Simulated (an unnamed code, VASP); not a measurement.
## One calculation of AlB3Sb4, two programs

```
CELL_PARAMETERS angstrom
-2.69804 2.69804 5.35842
2.69804 -2.69804 5.35842
2.69804 2.69804 -5.35842
ATOMIC_POSITIONS crystal
B 0.75000 0.25000 0.50000
B 0.50000 0.50000 0.00000
B 0.25000 0.75000 0.50000
Sb 0.14024 0.59422 0.00000
Sb 0.85976 0.85976 0.45399
Sb 0.59422 0.14024 0.00000
Sb 0.40578 0.40578 0.54601
Al 0.00000 0.00000 0.00000
```

Alike in both runs: task single point; functional r2SCAN; k mesh 6 × 6 × 6; no spin polarisation.

|  | VASP | unnamed code |
| --- | --- | --- |
| version | VASP 6.6.1 | unnamed code |
| potentials or method | VASP PAW PBE potentials, release 64 (B, Sb, Al) | plane waves, PAW |
| plane-wave cutoff (eV) | 520 | 500 |
| occupations | gaussian, width 0.01 eV | fixed |
| valence electrons in the cell | 32 | 72 |

The unnamed code gave:

| Property | Result |
| --- | --- |
| gap on the k mesh at the Fermi level (eV) | 0.41 |
| pressure (GPa) | 6.1 |
| rms of the force components (eV/Å) | 0.037 |

Which values does VASP return?

gap on the k mesh at the Fermi level (eV): 0.41; pressure (GPa): 6.6; rms of the force components (eV/Å): 0.033.

VASP's potentials were made for PBE, not for r2SCAN. VASP's potentials hold 32 valence electrons a cell and the unnamed code's 72, so a difference there can come from the potentials and not from the codes.

Neither program's run includes spin-orbit coupling.

Run times:

- unnamed code: 19 s of wall time on 2 threads of an Arm Neoverse V1, started by `dft run input.yaml --threads 2 --pin off --max-ram 3686MiB --backend cpu --events-out ev --progress --plain --runs-dir out`.

Each time is that of a single run on a shared host, so it is rough. A run may also have computed things that aren't shown. The unnamed code was a development build.
